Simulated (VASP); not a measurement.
# HgS in VASP: single point with PBE

Aim: the single point of HgS with PBE.

Everything below comes from runs of VASP 6.6.1. Logs are shortened: lines on timing, memory, paths and dates and some standing lists are left out, and cuts for length are marked.

### 1 The cell of the first run

The cell holds a slab with vacuum, 10 atoms: a = 4.237 Å, b = 5.991 Å, c = 23.473 Å, α = 90.00°, β = 90.00°, γ = 90.00°.

### 2 Single point, PBE

File INCAR:

```
ALGO     = Normal         # electronic algorithm
DIPOL    = 0.5 0.5 0.500
EDIFF    = 1E-6           # SCF threshold, eV
ENCUT    = 520            # plane-wave cutoff, eV
GGA      = PE             # functional
IDIPOL   = 3            
ISIF     = 2              # what is computed and relaxed
ISMEAR   = 0              # smearing method
LASPH    = True           # aspherical terms in the spheres
LCHARG   = False          # write CHGCAR
LDIPOL   = True         
LREAL    = False          # projectors in reciprocal space
LWAVE    = False          # write WAVECAR
NBANDS   = 56             # bands
NELM     = 80             # most SCF steps
PREC     = Accurate       # precision mode
SIGMA    = 0.1            # smearing width, eV
```

File KPOINTS:

```
k-points
0
Gamma
  8 6 1
```

File POSCAR:

```
HgS
1.0
    4.2366241463      0.0000000000      0.0000000000
    0.0000000000      5.9914913264      0.0000000000
    0.0000000000      0.0000000000     23.4732482927
Hg S
5 5
Direct
    0.5000000000      0.5000000000      0.3195126600
    0.0000000000      0.0000000000      0.4097563300
    0.5000000000      0.5000000000      0.5000000000
    0.0000000000      0.0000000000      0.5902436700
    0.5000000000      0.5000000000      0.6804873400
    0.0000000000      0.2500000000      0.3195126600
    0.5000000000      0.7500000000      0.4097563300
    0.0000000000      0.2500000000      0.5000000000
    0.5000000000      0.7500000000      0.5902436700
    0.0000000000      0.2500000000      0.6804873400
```

Potentials or basis: VASP PAW PBE potentials, release 64 (Hg, S).

Command:

```sh
$ cat potpaw_PBE.64/Hg/POTCAR potpaw_PBE.64/S/POTCAR > POTCAR
$ mpirun -np 1 vasp_std > vasp.out
```

OUTCAR:

```text
EDIFF = 1E-6
   ENCUT = 520
   GGA = PE
   ISIF = 2
   ISMEAR = 0
   LASPH = True
   LREAL = False
   NELM = 80
   PREC = Accurate

 ion  position               nearest neighbor table
   1  0.500  0.500  0.320-   7 2.59   6 2.59   6 2.59
   2  0.000  0.000  0.410-   6 2.59   8 2.59   7 2.59   7 2.59
   3  0.500  0.500  0.500-   7 2.59   9 2.59   8 2.59   8 2.59
   4  0.000  0.000  0.590-   8 2.59  10 2.59   9 2.59   9 2.59
   5  0.500  0.500  0.680-   9 2.59  10 2.59  10 2.59
   6  0.000  0.250  0.320-   2 2.59   1 2.59   1 2.59
   7  0.500  0.750  0.410-   1 2.59   3 2.59   2 2.59   2 2.59
   8  0.000  0.250  0.500-   2 2.59   4 2.59   3 2.59   3 2.59
   9  0.500  0.750  0.590-   3 2.59   5 2.59   4 2.59   4 2.59
  10  0.000  0.250  0.680-   4 2.59   5 2.59   5 2.59

  LATTYP: Found a simple orthorhombic cell.
 ALAT       =     4.2366241463
 B/A-ratio  =     1.4142135624
 C/A-ratio  =     5.5405548102

  Lattice vectors:

 A1 = (   4.2366241463,   0.0000000000,   0.0000000000)
 A2 = (   0.0000000000,   5.9914913264,   0.0000000000)
 A3 = (   0.0000000000,   0.0000000000,  23.4732482927)

Analysis of symmetry for initial positions (statically):
=====================================================================
 Subroutine PRICEL returns:
 Original cell was already a primitive cell.

 Routine SETGRP: Setting up the symmetry group for a
 simple orthorhombic supercell.

 Subroutine GETGRP returns: Found  4 space group operations
 (whereof  4 operations were pure point group operations)
 out of a pool of  8 trial point group operations.

The static configuration has the point symmetry C_2v.

Analysis of symmetry for dynamics (positions and initial velocities):
=====================================================================
 Subroutine PRICEL returns:
 Original cell was already a primitive cell.

 Routine SETGRP: Setting up the symmetry group for a
 simple orthorhombic supercell.

 Subroutine GETGRP returns: Found  4 space group operations
 (whereof  4 operations were pure point group operations)
 out of a pool of  8 trial point group operations.

The dynamic configuration has the point symmetry C_2v.

 Subroutine INISYM returns: Found  4 space group operations
 (whereof  4 operations are pure point group operations),
 and found     1 'primitive' translations

----------------------------------------------------------------------------------------

                                     Primitive cell
[... 118 lines left out ...]
   EFERMI_NEDOS =   21; number of points for ismear=-14 and -15
   IALGO  =     38    algorithm
   IMIX   =      4    mixing-type and parameters
     AMIX     =   0.40;   BMIX     =  1.00
     AMIX_MAG =   1.60;   BMIX_MAG =  1.00
  volume/ion in A,a.u.               =      59.58       402.09
  Fermi-wavevector in a.u.,A,eV,Ry     =   0.871859  1.647575 10.342310  0.760138
  Thomas-Fermi vector in A             =   1.991027
   LORBIT       =      0    0 simple, 1 ext, 2 COOP (PROOUT), +10 PAW based schemes
   GGA     = PE    functional components
   LHFCALC =     F    Hartree Fock is set to
   AEXX    =    0.0000 exact exchange contribution
   IVDW    =     0    specifies the selected vdW correction
   LEPSILON=     F    determine dielectric tensor
   LRPA    =     F    only Hartree local field effects (RPA)
 non-spin polarized calculation
 Gauss-broadening in eV      SIGMA  =   0.10
  energy-cutoff  :      520.00
  volume of cell :      595.84
 maximum number of plane-waves:     16092
 NGX is ok and might be reduce to    32

 dipolmoment           0.000000      0.000000      0.000000 electrons x Angstroem

 number of electron      90.0000008 magnetization

 dipolmoment           0.000000      0.000000     -0.000000 electrons x Angstroem

 Free energy of the ion-electron system (eV)
  ---------------------------------------------------
  ext. energy  EPLUGINS =         0.00000000
  ---------------------------------------------------
  free energy    TOTEN  =       -21.34802568 eV

  energy without entropy =      -21.34751043  energy(sigma->0) =      -21.34776805

 E-fermi :  -2.2154     XC(G=0):  -4.5909

 val. band max:       -2.3391111857   @ k =   0.0000   0.0000   0.0000
 cond. band min:      -2.0920538629   @ k =   0.0000   0.0000   0.0000
 fundamental gap:      0.2470573228
 Fermi energy:        -2.2154341019

 k-point     1 :       0.0000    0.0000    0.0000
  band No.  band energies     occupation
      1     -14.9849      2.00000
      2     -14.7598      2.00000
      3     -14.5015      2.00000
      4     -14.0220      2.00000
      5     -14.0190      2.00000
      6      -8.9548      2.00000
[... 1169 lines left out ...]
     55       3.7516      0.00000
     56       3.9681      0.00000

------------------------ aborting loop because EDIFF is reached ----------------------------------------

 vacuum level on the upper side and lower side of the slab       (xc-potential included)        -0.078        -0.078

  FORCE on cell =-STRESS in cart. coord.  units (eV):
  Direction    XX          YY          ZZ          XY          YZ          ZX
  --------------------------------------------------------------------------------------
  -------------------------------------------------------------------------------------
  Total       -2.4313545     -2.2556052     -0.0934725      0.0000000      0.0000000      0.0000000
  in kB       -6.5377875     -6.0652067     -0.2513428      0.0000000      0.0000000      0.0000000
  external PRESSURE =      -4.2847790 kB  Pullay stress =       0.0000000 kB

 VOLUME and BASIS-vectors are now :
 -----------------------------------------------------------------------------
  energy-cutoff  :      520.00
  volume of cell :      595.84
      direct lattice vectors                 reciprocal lattice vectors
     4.236624146  0.000000000  0.000000000     0.236036987  0.000000000  0.000000000
     0.000000000  5.991491326  0.000000000     0.000000000  0.166903354  0.000000000
     0.000000000  0.000000000 23.473248293     0.000000000  0.000000000  0.042601688

 POSITION                                       TOTAL-FORCE (eV/Angst)
 -----------------------------------------------------------------------------------
      2.11831      2.99575      7.50000         0.000000     -1.041333      0.736785
      0.00000      0.00000      9.61831        -0.000000      0.188888     -0.127442
      2.11831      2.99575     11.73662         0.000000     -0.197312      0.000000
      0.00000      0.00000     13.85494        -0.000000      0.188888      0.127442
      2.11831      2.99575     15.97325         0.000000     -1.041333     -0.736785
      0.00000      1.49787      7.50000         0.000000      0.558881     -0.600179
      2.11831      4.49362      9.61831         0.000000      0.338546     -0.150566
      0.00000      1.49787     11.73662         0.000000      0.107348      0.000000
      2.11831      4.49362     13.85494         0.000000      0.338546      0.150566
      0.00000      1.49787     15.97325         0.000000      0.558881      0.600179
 -----------------------------------------------------------------------------------
    total drift:                                0.000000     -0.000130     -0.000000

  FREE ENERGIE OF THE ION-ELECTRON SYSTEM (eV)
  ---------------------------------------------------
  free  energy   TOTEN  =       -21.3480256757 eV

  energy  without entropy=      -21.3475104284  energy(sigma->0) =      -21.34776805

 vacuum level on the upper side and lower side of the slab         2.971         2.971
```

OSZICAR:

```text
N       E                     dE             d eps       ncg     rms          rms(c)
DAV:   1     0.684961718873E+03    0.68496E+03   -0.36127E+04  2240   0.129E+03
DAV:   2     0.447129794689E+02   -0.64025E+03   -0.61587E+03  2728   0.297E+02
DAV:   3    -0.221212586577E+02   -0.66834E+02   -0.66113E+02  2656   0.887E+01
[... 15 lines left out ...]
DAV:  19    -0.213480186765E+02   -0.46203E-05   -0.18061E-07  1736   0.868E-04    0.454E-04
DAV:  20    -0.213480212957E+02   -0.26192E-05   -0.52701E-08  1712   0.453E-04    0.308E-04
DAV:  21    -0.213480240284E+02   -0.27327E-05   -0.44518E-08  1696   0.496E-04    0.182E-04
DAV:  22    -0.213480251444E+02   -0.11160E-05   -0.24114E-08  1704   0.264E-04    0.114E-04
DAV:  23    -0.213480256757E+02   -0.53129E-06   -0.11537E-08  1552   0.209E-04
   1 F= -.21348026E+02 E0= -.21347768E+02  d E =-.515247E-03
```

Wall time 34 min (1 thread of AMD EPYC 7R13, shared host); peak memory 0.89 GiB.

What came out:

- Free energy: -21.3480 eV
- Largest force: 1.276 eV/Å
- Band gap on the k mesh: 0.25 eV

Forces in eV/Å, atoms in the order of the input:
```
Hg   0.000 -1.041  0.737
Hg   0.000  0.189 -0.127
Hg   0.000 -0.197  0.000
Hg   0.000  0.189  0.127
Hg   0.000 -1.041 -0.737
S    0.000  0.559 -0.600
S    0.000  0.339 -0.151
S    0.000  0.107  0.000
S    0.000  0.339  0.151
S    0.000  0.559  0.600
```

Caveat: spin-orbit coupling is left out, which moves the levels of the heavy elements.
